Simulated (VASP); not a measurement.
# SbPd (P6_3/mmc) in VASP: single point with LDA

Aim: the single point of SbPd with LDA.

Program: VASP 6.6.1. These are calculated values, not measurements. Logs are shortened: lines on timing, memory, paths and dates and some standing lists are left out, and cuts for length are marked.

### Step 1. The cell of the first run

Symmetry: P6_3/mmc, No. 194, hexagonal system. The conventional cell has a = 4.062 Å, b = 4.062 Å, c = 5.504 Å, α = 90.00°, β = 90.00°, γ = 120.00°. Sb (site symmetry -6m2) has 6 Pd at 2.72 Å and 6 Sb at 3.62 Å within 3.7 Å. Pd (site symmetry -3m) has 6 Sb at 2.72 Å and 2 Pd at 2.75 Å within 3.6 Å.

### Step 2. Single point, LDA

File INCAR:

```
SYSTEM = SbPd
ALGO = Normal
EDIFF = 1E-6
ENCUT = 500
GGA_COMPAT = .False.
ISIF = 2
ISMEAR = -1
LASPH = .True.
LCHARG = .False.
LREAL = .False.
LWAVE = .False.
NBANDS = 23
NELM = 120
PREC = Accurate
SIGMA = 0.05
```

File KPOINTS:

```
k-points
0
Gamma
  7 7 5
  0 0 0
```

File POSCAR:

```
SbPd
1.0
    4.0623190716      0.0000000000      0.0000000000
   -2.0311595358      3.5180715143      0.0000000000
    0.0000000000      0.0000000000      5.5044431528
Sb Pd
2 2
Direct
    0.3333333333      0.6666666667      0.2500000000
    0.6666666667      0.3333333333      0.7500000000
    0.0000000000      0.0000000000      0.0000000000
    0.0000000000      0.0000000000      0.5000000000
```

Potentials or basis: VASP PAW LDA potentials, release 64 (Sb, Pd).

Run with:

```
> cat potpaw_LDA.64/Sb/POTCAR potpaw_LDA.64/Pd/POTCAR > POTCAR
> mpirun -np 1 vasp_std > vasp.out
```

OUTCAR:

```text
SYSTEM = SbPd
   EDIFF = 1E-6
   ENCUT = 500
   ISIF = 2
   ISMEAR = -1
   LASPH = .True.
   LREAL = .False.
   NELM = 120
   PREC = Accurate

 ion  position               nearest neighbor table
   1  0.333  0.667  0.250-   3 2.72   4 2.72   3 2.72   4 2.72   3 2.72   4 2.72   2 3.62   2 3.62
                             2 3.62   2 3.62   2 3.62   2 3.62
   2  0.667  0.333  0.750-   3 2.72   4 2.72   3 2.72   4 2.72   3 2.72   4 2.72   1 3.62   1 3.62
                             1 3.62   1 3.62   1 3.62   1 3.62
   3  0.000  0.000  0.000-   1 2.72   2 2.72   2 2.72   1 2.72   2 2.72   1 2.72   4 2.75   4 2.75

   4  0.000  0.000  0.500-   1 2.72   2 2.72   2 2.72   1 2.72   2 2.72   1 2.72   3 2.75   3 2.75

  LATTYP: Found a hexagonal cell.
 ALAT       =     4.0623190716
 C/A-ratio  =     1.3550001996

  Lattice vectors:

 A1 = (   4.0623190716,   0.0000000000,   0.0000000000)
 A2 = (  -2.0311595358,   3.5180715143,   0.0000000000)
 A3 = (   0.0000000000,   0.0000000000,   5.5044431528)

Analysis of symmetry for initial positions (statically):
=====================================================================
 Subroutine PRICEL returns:
 Original cell was already a primitive cell.

 Routine SETGRP: Setting up the symmetry group for a
 hexagonal supercell.

 Subroutine GETGRP returns: Found 24 space group operations
 (whereof 12 operations were pure point group operations)
 out of a pool of 24 trial point group operations.

The static configuration has the point symmetry D_3d.
 The point group associated with its full space group is D_6h.

Analysis of symmetry for dynamics (positions and initial velocities):
=====================================================================
 Subroutine PRICEL returns:
 Original cell was already a primitive cell.

 Routine SETGRP: Setting up the symmetry group for a
 hexagonal supercell.

 Subroutine GETGRP returns: Found 24 space group operations
 (whereof 12 operations were pure point group operations)
 out of a pool of 24 trial point group operations.

The dynamic configuration has the point symmetry D_3d.
 The point group associated with its full space group is D_6h.

 Subroutine INISYM returns: Found 24 space group operations
 (whereof 12 operations are pure point group operations),
 and found     1 'primitive' translations

----------------------------------------------------------------------------------------

                                     Primitive cell

  volume of cell :      78.6669

  direct lattice vectors                    reciprocal lattice vectors
     4.062319072  0.000000000  0.000000000     0.246164809  0.142123319  0.000000000
    -2.031159536  3.518071514  0.000000000     0.000000000  0.284246638  0.000000000
     0.000000000  0.000000000  5.504443153     0.000000000  0.000000000  0.181671419

  length of vectors
     4.062319072  4.062319072  5.504443153     0.284246638  0.284246638  0.181671419

  position of ions in fractional coordinates (direct lattice)
     0.333333333  0.666666667  0.250000000
     0.666666667  0.333333333  0.750000000
     0.000000000  0.000000000  0.000000000
     0.000000000  0.000000000  0.500000000

  ion indices of the primitive-cell ions
   primitive index   ion index
                 1           1
                 2           2
                 3           3
                 4           4

----------------------------------------------------------------------------------------

 KPOINTS: k-points

Automatic generation of k-mesh.
 Grid dimensions read from file:
 generate k-points for:    7    7    5

 Generating k-lattice:

  Cartesian coordinates                     Fractional coordinates (reciprocal lattice)
     0.035166401  0.020303331  0.000000000     0.142857143  0.000000000  0.000000000
     0.000000000  0.040606663  0.000000000     0.000000000  0.142857143  0.000000000
     0.000000000  0.000000000  0.036334284     0.000000000  0.000000000  0.200000000

  Length of vectors
     0.040606663  0.040606663  0.036334284

  Shift w.r.t. Gamma in fractional coordinates (k-lattice)
     0.000000000  0.000000000  0.000000000

 Subroutine IBZKPT returns following result:
 ===========================================

 Found     24 irreducible k-points:

 Following reciprocal coordinates:
            Coordinates               Weight
  0.000000  0.000000  0.000000      1.000000
  0.142857  0.000000  0.000000      6.000000
  0.285714  0.000000  0.000000      6.000000
  0.428571 -0.000000  0.000000      6.000000
  0.142857  0.142857  0.000000      6.000000
  0.285714  0.142857  0.000000     12.000000
[... 16 lines left out ...]
  0.428571  0.142857  0.400000     12.000000
  0.285714  0.285714  0.400000     12.000000
   k-points           NKPTS =     24   k-points in BZ     NKDIM =     24   number of bands    NBANDS=     23
   number of dos      NEDOS =    301   number of ions     NIONS =      4
   total plane-waves  NPLWV =  36000
   dimension x,y,z NGX =    30 NGY =   30 NGZ =   40
   dimension x,y,z NGXF=    60 NGYF=   60 NGZF=   80
   ions per type =               2   2
   NGX,Y,Z   is equivalent  to a cutoff of  12.28, 12.28, 12.08 a.u.
   NGXF,Y,Z  is equivalent  to a cutoff of  24.55, 24.55, 24.16 a.u.
 SYSTEM =  SbPd
   PREC   = accura    normal or accurate (medium, high low for compatibility)
   ISTART =      0    job   : 0-new  1-cont  2-samecut
   ICHARG =      2    charge: 1-file 2-atom 10-const
   ISPIN  =      1    spin polarized calculation?
   LNONCOLLINEAR =      F non collinear calculations
   LSORBIT =      F    spin-orbit coupling
   LASPH  =      T    aspherical Exc in radial PAW
   ENCUT  =  500.0 eV  36.75 Ry    6.06 a.u.   7.41  7.41 10.04*2*pi/ulx,y,z
   NELM   =    120;   NELMIN=  2; NELMDL= -5     # of ELM steps
   EDIFF  = 0.1E-05   stopping-criterion for ELM
   LREAL  =      F    real-space projection
   EDIFFG = 0.1E-04   stopping-criterion for IOM
   NSW    =      0    number of steps for IOM
   IBRION =     -1    ionic relax: 0-MD 1-quasi-New 2-CG
   NFREE  =      0    steps in history (QN), initial steepest desc. (CG)
   ISIF   =      2    stress and relaxation
   ISYM   =      2    0-nonsym 1-usesym 2-fastsym
   POTIM  = 0.5000    time-step for ionic-motion
   TEBEG  =    0.0;   TEEND  =   0.0 temperature during run
   PSTRESS=    0.0 pullay stress
   NELECT =      30.0000    total number of electrons
   NUPDOWN=      -1.0000    fix difference up-down
   EMIN   =  10.00;   EMAX   =-10.00  energy-range for DOS
   EFERMI =   0.00;   METHOD = LEGACY
   ISMEAR =    -1;   SIGMA  =   0.05  broadening in eV -4-tet -1-fermi 0-gaus
   EFERMI_NEDOS =   21; number of points for ismear=-14 and -15
   IALGO  =     38    algorithm
   IMIX   =      4    mixing-type and parameters
     AMIX     =   0.40;   BMIX     =  1.00
     AMIX_MAG =   1.60;   BMIX_MAG =  1.00
  volume/ion in A,a.u.               =      19.67       132.72
  Fermi-wavevector in a.u.,A,eV,Ry     =   1.187184  2.243452 19.176118  1.409405
  Thomas-Fermi vector in A             =   2.323340
   LORBIT       =      0    0 simple, 1 ext, 2 COOP (PROOUT), +10 PAW based schemes
   GGA     = CA    functional components
   LHFCALC =     F    Hartree Fock is set to
   AEXX    =    0.0000 exact exchange contribution
   IVDW    =     0    specifies the selected vdW correction
   LEPSILON=     F    determine dielectric tensor
   LRPA    =     F    only Hartree local field effects (RPA)
 non-spin polarized calculation
  energy-cutoff  :      500.00
  volume of cell :       78.67
 maximum number of plane-waves:      2019
 NGX is ok and might be reduce to    30

 number of electron      30.0000013 magnetization

 Free energy of the ion-electron system (eV)
  ---------------------------------------------------
  ext. energy  EPLUGINS =         0.00000000
  ---------------------------------------------------
  free energy    TOTEN  =       -24.50577900 eV

  energy without entropy =      -24.48826869  energy(sigma->0) =      -24.49702384

 E-fermi :   9.8240     XC(G=0): -11.6765

 val. band max:        9.7977933466   @ k =   0.4286  -0.0000   0.2000
 cond. band min:       9.8327772565   @ k =   0.1429   0.0000   0.0000
 fundamental gap:      0.0349839098
 Fermi energy:         9.8240309966

 k-point     1 :       0.0000    0.0000    0.0000
  band No.  band energies     occupation
      1      -2.5186      2.00000
      2       1.0225      2.00000
      3       3.5255      2.00000
      4       4.3796      2.00000
      5       4.3796      2.00000
      6       4.8276      2.00000
[... 15 lines left out ...]
     22      15.7324      0.00000
     23      18.3900      0.00000

 k-point     2 :       0.1429    0.0000    0.0000
  band No.  band energies     occupation
      1      -2.2812      2.00000
      2       0.8510      2.00000
      3       3.8084      2.00000
      4       4.4442      2.00000
      5       4.6952      2.00000
      6       4.7947      2.00000
[... 15 lines left out ...]
     22      16.8459      0.00000
     23      16.9216      0.00000

 k-point     3 :       0.2857    0.0000    0.0000
  band No.  band energies     occupation
      1      -1.6126      2.00000
      2       0.4895      2.00000
      3       4.4102      2.00000
      4       4.5317      2.00000
      5       4.5614      2.00000
      6       5.0344      2.00000
[... 15 lines left out ...]
     22      16.1505      0.00000
     23      17.5237      0.00000
[... 495 lines left out ...]
 k-point    23 :       0.4286    0.1429    0.4000
  band No.  band energies     occupation
      1      -0.1319      2.00000
      2      -0.0988      2.00000
      3       3.7527      2.00000
      4       4.1445      2.00000
      5       5.0776      2.00000
      6       5.2565      2.00000
[... 15 lines left out ...]
     22      17.5649      0.00000
     23      17.8159      0.00000

 k-point    24 :       0.2857    0.2857    0.4000
  band No.  band energies     occupation
      1      -0.1334      2.00000
      2      -0.0100      2.00000
      3       4.0865      2.00000
      4       4.2314      2.00000
      5       4.8078      2.00000
      6       5.3092      2.00000
[... 15 lines left out ...]
     22      17.3053      0.00000
     23      18.0489      0.00000

------------------------ aborting loop because EDIFF is reached ----------------------------------------

  FORCE on cell =-STRESS in cart. coord.  units (eV):
  Direction    XX          YY          ZZ          XY          YZ          ZX
  --------------------------------------------------------------------------------------
  -------------------------------------------------------------------------------------
  Total        0.0822612      0.0822612      0.0954266     -0.0000000      0.0000000     -0.0000000
  in kB        1.6753808      1.6753808      1.9435147     -0.0000000      0.0000000     -0.0000000
  external PRESSURE =       1.7647588 kB  Pullay stress =       0.0000000 kB

 VOLUME and BASIS-vectors are now :
 -----------------------------------------------------------------------------
  energy-cutoff  :      500.00
  volume of cell :       78.67
      direct lattice vectors                 reciprocal lattice vectors
     4.062319072  0.000000000  0.000000000     0.246164809  0.142123319  0.000000000
    -2.031159536  3.518071514  0.000000000     0.000000000  0.284246638  0.000000000
     0.000000000  0.000000000  5.504443153     0.000000000  0.000000000  0.181671419

 POSITION                                       TOTAL-FORCE (eV/Angst)
 -----------------------------------------------------------------------------------
     -0.00000      2.34538      1.37611        -0.000000     -0.000000      0.000000
      2.03116      1.17269      4.12833         0.000000      0.000000      0.000000
      0.00000      0.00000      0.00000        -0.000000      0.000000      0.000000
      0.00000      0.00000      2.75222        -0.000000      0.000000      0.000000
 -----------------------------------------------------------------------------------
    total drift:                                0.000000     -0.000000      0.000000

  FREE ENERGIE OF THE ION-ELECTRON SYSTEM (eV)
  ---------------------------------------------------
  free  energy   TOTEN  =       -24.5057789982 eV

  energy  without entropy=      -24.4882686910  energy(sigma->0) =      -24.49702384
```

It took 48 s on 1 thread of Intel Xeon (Emerald Rapids), shared host; peak memory 0.18 GiB.

Results:

| Quantity | Value |
| --- | --- |
| Free energy | -24.5058 eV |
| Pressure | 0.2 GPa |
| Band gap on the k mesh | zero (bands 15 and 16 overlap by 3.23 eV) |

Caveat: spin-orbit coupling is left out, which moves the levels of the heavy elements.

The gap in the log of VASP goes by the Fermi energy; the results here count the filled bands.